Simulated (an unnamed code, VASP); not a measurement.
## ZnGeP2 in VASP and in the unnamed code

```xyz
8
Lattice="-2.7506 2.7506 5.4192 2.7506 -2.7506 5.4192 2.7506 2.7506 -5.4192" Properties=species:S:1:pos:R:3 pbc="T T T"
Zn    0.0000    2.7506    2.7096
Zn    0.0000    0.0000    0.0000
Ge    2.7506    0.0000    2.7096
Ge    0.0000    0.0000    5.4192
P     1.3753   -1.3477    4.0644
P     1.3477    1.3753    6.7741
P     1.4029    1.3753    1.3548
P     1.3753    4.0982   -1.3548
```

Change from the starting cell: hydrostatic strain +1.0%.

Alike in both runs: task single point; functional r2SCAN; k mesh 6 × 6 × 6; no spin polarisation.

```csv
,VASP,unnamed code
version,VASP 6.6.1,unnamed code
potentials or method,"VASP PAW PBE potentials, release 64 (Zn, Ge_d, P)","plane waves, PAW"
plane-wave cutoff (eV),550,500
occupations,"gaussian, width 0.01 eV",fixed
valence electrons in the cell,72,72
```

|  | VASP | unnamed code | unnamed code less VASP |
| --- | --- | --- | --- |
| gap on the k mesh at the Fermi level (eV) | 1.48 | 1.47 | -0.002 |
| pressure (GPa) | -2.4 | -2.4 | +0.08 |
| rms of the force components (eV/Å) | 0.005 | 0.000 | -0.0049 |

VASP's potentials were made for PBE, not for r2SCAN. Atom by atom the forces differ by 0.005 eV/Å (rms over components).

Cost of the runs:

- unnamed code: 20 s of wall time on 2 threads of an AMD EPYC 7R13 (Zen 3), started by `dft run input.yaml --threads 2 --pin off --max-ram 20275MiB --backend cpu --events-out ev --progress --plain --runs-dir out`.

Each time is that of a single run on a shared host, so it is rough. A run may also have computed things that aren't shown. The unnamed code was a development build. These times show the scale of the cost.
